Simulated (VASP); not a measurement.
# Br (R-3m) in VASP: a series of runs

Br is run at these levels: PBE; tasks: relaxation of cell and atoms, single point.

All numbers are computed with VASP 6.6.1; they aren't measurements. Logs are shortened: lines on timing, memory, paths and dates and some standing lists are left out, and cuts for length are marked.

## 1. The cell of the first run

Symmetry: R-3m, No. 166, trigonal system. Conventional cell: a = 5.708 Å, b = 5.708 Å, c = 16.695 Å, α = 90.00°, β = 90.00°, γ = 120.00°. Within 3.4 Å of Br (site symmetry 3m) lie 7 Br at 2.52 to 3.34 Å. Br (site symmetry -3m) has 12 Br at 3.31 to 4.31 Å within 4.4 Å. Within 3.3 Å of Br (site symmetry -3m) lie 2 Br at 2.52 Å.

The cell was generated, and may not be a known phase.

## 2. Relaxation of cell and atoms, PBE

Input file INCAR:

```
PREC     = Accurate       # precision mode
ENCUT    = 600            # plane-wave cutoff, eV
EDIFF    = 1E-7           # SCF threshold, eV
ISMEAR   = 0              # smearing method
SIGMA    = 0.1            # smearing width, eV
LREAL    = False          # projectors in reciprocal space
LASPH    = True           # aspherical terms in the spheres
NELM     = 60             # most SCF steps
ALGO     = Normal         # electronic algorithm
ISIF     = 3              # what is computed and relaxed
LWAVE    = False          # write WAVECAR
LCHARG   = False          # write CHGCAR
GGA      = PE             # functional
IBRION   = 2              # ionic algorithm
NSW      = 90             # ionic steps
EDIFFG   = -0.04          # ionic threshold
```

Input file KPOINTS:

```
regular mesh
0
Gamma
  6 6 6
```

Input file POSCAR:

```
Br
1.0
    2.8539478557      1.6477275627      5.5651106308
   -2.8539478557      1.6477275627      5.5651106308
    0.0000000000     -3.2954551255      5.5651106308
Br
4
Direct
    0.1511154192      0.1511154192      0.1511154192
    0.8488845808      0.8488845808      0.8488845808
    0.5000000000      0.5000000000      0.5000000000
    0.0000000000      0.0000000000      0.0000000000
```

Potentials or basis: VASP PAW PBE potentials, release 64 (Br).

On the command line:

```
cat potpaw_PBE.64/Br/POTCAR > POTCAR
mpirun -np 1 vasp_std > vasp.out
```

OUTCAR:

```text
PREC = Accurate
   ENCUT = 600
   EDIFF = 1E-7
   ISMEAR = 0
   LREAL = False
   LASPH = True
   NELM = 60
   ISIF = 3
   GGA = PE
   IBRION = 2
   NSW = 90
   EDIFFG = -0.04

 ion  position               nearest neighbor table
   1  0.151  0.151  0.151-   4 2.52
   2  0.849  0.849  0.849-   4 2.52
   3  0.500  0.500  0.500-
   4  0.000  0.000  0.000-   1 2.52   2 2.52

  LATTYP: Found a trigonal (rhomboedric) cell.
 ALAT       =     6.4676487858
 COS(alpha) =     0.6105701773

  Lattice vectors:

 A1 = (   2.8539478557,   1.6477275627,   5.5651106308)
 A2 = (  -2.8539478557,   1.6477275627,   5.5651106308)
 A3 = (   0.0000000000,  -3.2954551255,   5.5651106308)

Analysis of symmetry for initial positions (statically):
=====================================================================
 Subroutine PRICEL returns:
 Original cell was already a primitive cell.

 Routine SETGRP: Setting up the symmetry group for a
 trigonal (rhombohedral) supercell.

 Subroutine GETGRP returns: Found 12 space group operations
 (whereof 12 operations were pure point group operations)
 out of a pool of 12 trial point group operations.

The static configuration has the point symmetry D_3d.

Analysis of symmetry for dynamics (positions and initial velocities):
=====================================================================
 Subroutine PRICEL returns:
 Original cell was already a primitive cell.

 Routine SETGRP: Setting up the symmetry group for a
 trigonal (rhombohedral) supercell.

 Subroutine GETGRP returns: Found 12 space group operations
 (whereof 12 operations were pure point group operations)
 out of a pool of 12 trial point group operations.

The dynamic configuration has the point symmetry D_3d.

 Subroutine INISYM returns: Found 12 space group operations
 (whereof 12 operations are pure point group operations),
 and found     1 'primitive' translations

----------------------------------------------------------------------------------------

                                     Primitive cell

  volume of cell :     157.0205

  direct lattice vectors                    reciprocal lattice vectors
     2.853947856  1.647727563  5.565110631     0.175195913  0.101149407  0.059896982
    -2.853947856  1.647727563  5.565110631    -0.175195913  0.101149407  0.059896982
     0.000000000 -3.295455126  5.565110631     0.000000000 -0.202298815  0.059896982

  length of vectors
     6.467648786  6.467648786  6.467648786     0.210979760  0.210979760  0.210979760

  position of ions in fractional coordinates (direct lattice)
     0.151115419  0.151115419  0.151115419
     0.848884581  0.848884581  0.848884581
     0.500000000  0.500000000  0.500000000
     0.000000000  0.000000000  0.000000000

  ion indices of the primitive-cell ions
   primitive index   ion index
                 1           1
                 2           2
                 3           3
                 4           4

----------------------------------------------------------------------------------------

 KPOINTS: regular mesh

Automatic generation of k-mesh.
 Grid dimensions read from file:
 generate k-points for:    6    6    6

 Generating k-lattice:

  Cartesian coordinates                     Fractional coordinates (reciprocal lattice)
     0.029199319  0.016858235  0.009982830     0.166666667  0.000000000  0.000000000
    -0.029199319  0.016858235  0.009982830     0.000000000  0.166666667  0.000000000
     0.000000000 -0.033716469  0.009982830    -0.000000000 -0.000000000  0.166666667

  Length of vectors
     0.035163293  0.035163293  0.035163293

  Shift w.r.t. Gamma in fractional coordinates (k-lattice)
     0.000000000  0.000000000  0.000000000

 Subroutine IBZKPT returns following result:
 ===========================================

 Found     32 irreducible k-points:

 Following reciprocal coordinates:
            Coordinates               Weight
  0.000000  0.000000  0.000000      1.000000
  0.166667  0.000000  0.000000      6.000000
  0.333333  0.000000 -0.000000      6.000000
  0.500000  0.000000  0.000000      3.000000
  0.166667  0.166667 -0.000000      6.000000
  0.333333  0.166667  0.000000     12.000000
[... 16 lines left out ...]
  0.500000  0.500000  0.166667      6.000000
 -0.333333  0.500000  0.166667     12.000000
 [... further k-points ...]
   k-points           NKPTS =     32   k-points in BZ     NKDIM =     32   number of bands    NBANDS=     18
   number of dos      NEDOS =    301   number of ions     NIONS =      4
   total plane-waves  NPLWV = 157464
   dimension x,y,z NGX =    54 NGY =   54 NGZ =   54
   dimension x,y,z NGXF=   108 NGYF=  108 NGZF=  108
   ions per type =               4
   NGX,Y,Z   is equivalent  to a cutoff of  13.88, 13.88, 13.88 a.u.
   NGXF,Y,Z  is equivalent  to a cutoff of  27.76, 27.76, 27.76 a.u.
 SYSTEM =  unknown system
   PREC   = accura    normal or accurate (medium, high low for compatibility)
   ISTART =      0    job   : 0-new  1-cont  2-samecut
   ICHARG =      2    charge: 1-file 2-atom 10-const
   ISPIN  =      1    spin polarized calculation?
   LNONCOLLINEAR =      F non collinear calculations
   LSORBIT =      F    spin-orbit coupling
   LASPH  =      T    aspherical Exc in radial PAW
   ENCUT  =  600.0 eV  44.10 Ry    6.64 a.u.  12.92 12.92 12.92*2*pi/ulx,y,z
   NELM   =     60;   NELMIN=  2; NELMDL= -5     # of ELM steps
   EDIFF  = 0.1E-06   stopping-criterion for ELM
   LREAL  =      F    real-space projection
   EDIFFG = -.4E-01   stopping-criterion for IOM
   NSW    =     90    number of steps for IOM
   IBRION =      2    ionic relax: 0-MD 1-quasi-New 2-CG
   NFREE  =      1    steps in history (QN), initial steepest desc. (CG)
   ISIF   =      3    stress and relaxation
   ISYM   =      2    0-nonsym 1-usesym 2-fastsym
   POTIM  = 0.5000    time-step for ionic-motion
   TEBEG  =    0.0;   TEEND  =   0.0 temperature during run
   PSTRESS=    0.0 pullay stress
   NELECT =      28.0000    total number of electrons
   NUPDOWN=      -1.0000    fix difference up-down
   EMIN   =  10.00;   EMAX   =-10.00  energy-range for DOS
   EFERMI =   0.00;   METHOD = LEGACY
   ISMEAR =     0;   SIGMA  =   0.10  broadening in eV -4-tet -1-fermi 0-gaus
   EFERMI_NEDOS =   21; number of points for ismear=-14 and -15
   IALGO  =     38    algorithm
   IMIX   =      4    mixing-type and parameters
     AMIX     =   0.40;   BMIX     =  1.00
     AMIX_MAG =   1.60;   BMIX_MAG =  1.00
  volume/ion in A,a.u.               =      39.26       264.91
  Fermi-wavevector in a.u.,A,eV,Ry     =   0.921458  1.741302 11.552490  0.849084
  Thomas-Fermi vector in A             =   2.046876
   LORBIT       =      0    0 simple, 1 ext, 2 COOP (PROOUT), +10 PAW based schemes
   GGA     = PE    functional components
   LHFCALC =     F    Hartree Fock is set to
   AEXX    =    0.0000 exact exchange contribution
   IVDW    =     0    specifies the selected vdW correction
   LEPSILON=     F    determine dielectric tensor
   LRPA    =     F    only Hartree local field effects (RPA)
 conjugate gradient relaxation of ions
 non-spin polarized calculation
 Gauss-broadening in eV      SIGMA  =   0.10
  energy-cutoff  :      600.00
  volume of cell :      157.02
 maximum number of plane-waves:      5278
 NGX is ok and might be reduce to    54

 number of electron      28.0000000 magnetization

 Free energy of the ion-electron system (eV)
  ---------------------------------------------------
  ext. energy  EPLUGINS =         0.00000000
  ---------------------------------------------------
  free energy    TOTEN  =        -5.44601995 eV

  energy without entropy =       -5.42399805  energy(sigma->0) =       -5.43500900

 E-fermi :  -0.9726     XC(G=0):  -7.1158

 val. band max:       -0.9728950244   @ k =  -0.3333   0.5000   0.1667
 cond. band min:      -0.9600068238   @ k =   0.5000   0.3333   0.3333
 fundamental gap:      0.0128882006
 Fermi energy:        -0.9725670863

 k-point     1 :       0.0000    0.0000    0.0000
  band No.  band energies     occupation
      1     -16.7370      2.00000
      2     -15.1419      2.00000
      3     -14.7275      2.00000
      4     -13.9926      2.00000
      5      -6.1342      2.00000
      6      -3.9448      2.00000
[... 10 lines left out ...]
     17       4.3744      0.00000
     18       6.7754      0.00000

 k-point     2 :       0.1667    0.0000    0.0000
  band No.  band energies     occupation
      1     -16.7010      2.00000
      2     -15.2187      2.00000
      3     -14.6653      2.00000
      4     -14.0397      2.00000
      5      -6.1170      2.00000
      6      -4.3854      2.00000
[... 10 lines left out ...]
     17       4.7062      0.00000
     18       6.8338      0.00000

 k-point     3 :       0.3333    0.0000   -0.0000
  band No.  band energies     occupation
      1     -16.6217      2.00000
      2     -15.3552      2.00000
      3     -14.5301      2.00000
      4     -14.1706      2.00000
      5      -6.0787      2.00000
      6      -4.6971      2.00000
[... 10 lines left out ...]
     17       5.5360      0.00000
     18       6.9345      0.00000

 k-point     4 :       0.5000    0.0000    0.0000
  band No.  band energies     occupation
      1     -16.5774      2.00000
      2     -15.4217      2.00000
      3     -14.3894      2.00000
      4     -14.3166      2.00000
      5      -6.0560      2.00000
      6      -4.8062      2.00000
[... 375 lines left out ...]
      4     -14.1894      2.00000
      5      -6.0465      2.00000
      6      -4.7192      2.00000
[... 10 lines left out ...]
     17       5.9089      0.00000
     18       6.7112      0.00000

 k-point    23 :       0.5000    0.5000    0.1667
  band No.  band energies     occupation
      1     -16.4613      2.00000
      2     -15.7244      2.00000
      3     -14.3995      2.00000
      4     -14.0819      2.00000
      5      -5.9537      2.00000
      6      -4.9292      2.00000
[... 10 lines left out ...]
     17       5.6088      0.00000
     18       6.6482      0.00000

 k-point    24 :      -0.3333    0.5000    0.1667
  band No.  band energies     occupation
      1     -16.4754      2.00000
      2     -15.6432      2.00000
      3     -14.4275      2.00000
      4     -14.1526      2.00000
      5      -5.9790      2.00000
      6      -4.8040      2.00000
[... 10 lines left out ...]
     17       5.9205      0.00000
     18       6.6179      0.00000

 [... further k-points ...]

------------------------ aborting loop because EDIFF is reached ----------------------------------------

  FORCE on cell =-STRESS in cart. coord.  units (eV):
  Direction    XX          YY          ZZ          XY          YZ          ZX
  --------------------------------------------------------------------------------------
  -------------------------------------------------------------------------------------
  Total       -0.0518248     -0.0518248      0.0567449      0.0000000     -0.0000000      0.0000000
  in kB       -0.5288008     -0.5288008      0.5790033      0.0000000     -0.0000000      0.0000000
  external PRESSURE =      -0.1595328 kB  Pullay stress =       0.0000000 kB

 VOLUME and BASIS-vectors are now :
 -----------------------------------------------------------------------------
  energy-cutoff  :      600.00
  volume of cell :      157.02
      direct lattice vectors                 reciprocal lattice vectors
     2.853947856  1.647727563  5.565110631     0.175195913  0.101149407  0.059896982
    -2.853947856  1.647727563  5.565110631    -0.175195913  0.101149407  0.059896982
     0.000000000 -3.295455126  5.565110631     0.000000000 -0.202298815  0.059896982

 POSITION                                       TOTAL-FORCE (eV/Angst)
 -----------------------------------------------------------------------------------
      0.00000     -0.00000      2.52292         0.000000      0.000000     -0.010137
      0.00000     -0.00000     14.17241         0.000000     -0.000000      0.010137
      0.00000     -0.00000      8.34767         0.000000     -0.000000      0.000000
      0.00000      0.00000      0.00000        -0.000000      0.000000      0.000000
 -----------------------------------------------------------------------------------
    total drift:                                0.000000     -0.000000      0.000000

  FREE ENERGIE OF THE ION-ELECTRON SYSTEM (eV)
  ---------------------------------------------------
  free  energy   TOTEN  =        -5.4460199512 eV

  energy  without entropy=       -5.4239980461  energy(sigma->0) =       -5.43500900

 reached required accuracy - stopping structural energy minimisation
```

Wall time 6.6 min (1 thread of Intel Xeon 8259CL, shared host); peak memory 0.42 GiB.

What came out:

```yaml
Free_energy: -5.4460 eV
Pressure_after_relaxing: 0.0 GPa
Largest_force_after_relaxing: 0.010 eV/Å
Band_gap_on_the_k_mesh: zero (bands 14 and 15 overlap by 0.95 eV)
```

Forces on the atoms (eV/Å):
```
Br   0.000  0.000 -0.010
Br   0.000  0.000  0.010
Br   0.000  0.000  0.000
Br   0.000  0.000  0.000
```

Stress tensor (GPa, compression positive):
```
-0.05  0.00  0.00
 0.00 -0.05  0.00
 0.00  0.00  0.06
```

Final structure:
```
CELL_PARAMETERS angstrom
2.85395 1.64773 5.56511
-2.85395 1.64773 5.56511
0.00000 -3.29546 5.56511
ATOMIC_POSITIONS crystal
Br 0.15112 0.15112 0.15112
Br 0.84888 0.84888 0.84888
Br 0.50000 0.50000 0.50000
Br 0.00000 0.00000 0.00000
```

Caveat: the relaxation stopped at its first step, so nothing moved.

## 3. Single point, PBE

This run uses another cell than the first one, of 40.18 Å³/atom.

Input file INCAR:

```
PREC = Accurate
ENCUT = 520
EDIFF = 1E-6
ISMEAR = 0
SIGMA = 0.1
LREAL = False
LASPH = True
NELM = 80
ALGO = Normal
ISIF = 2
LWAVE = False
LCHARG = False
GGA = PE
NBANDS = 22
```

Input file KPOINTS:

```
Automatic mesh
0
Gamma
  12 12 12
```

Input file POSCAR:

```
Br
1.0
    2.8455306244      1.6428678720      5.7296172308
   -2.8455306244      1.6428678720      5.7296172308
    0.0000000000     -3.2857357440      5.7296172307
Br
4
Direct
    0.1467546051      0.1467546051      0.1467546051
    0.8532453949      0.8532453949      0.8532453949
    0.5000000000      0.5000000000      0.5000000000
    0.0000000000      0.0000000000      0.0000000000
```

Potentials or basis: VASP PAW PBE potentials, release 64 (Br).

On the command line:

```
cat potpaw_PBE.64/Br/POTCAR > POTCAR
mpirun -np 1 vasp_std > vasp.out
```

Wall time 28 min (1 thread of Intel Xeon 8259CL, shared host); peak memory 0.68 GiB.

It converged, with:

- Free energy: -5.4427 eV
- Pressure: 0.0 GPa
- Largest force: 0.004 eV/Å
- Band gap on the k mesh: zero (bands 14 and 15 overlap by 0.93 eV)

Forces in eV/Å, atoms in the order of the input:
```
Br   0.000  0.000  0.004
Br   0.000  0.000 -0.004
Br   0.000  0.000  0.000
Br   0.000  0.000  0.000
```

Levels at points of the mesh, in eV from the Fermi level:
```
           k point  band 12  band 13  band 14  band 15  band 16  band 17
(0.00, 0.00, 0.00)    -1.56    -1.00     0.71     0.71     1.85     5.29
(0.50, 0.00, 0.00)    -1.10    -0.37    -0.22    -0.21     1.86     7.32
(0.50, 0.50, 0.00)    -0.91    -0.87    -0.14    -0.08     1.98     6.56
(0.50, 0.50, 0.50)    -1.21    -0.80     0.42     0.42     2.02     6.20
```
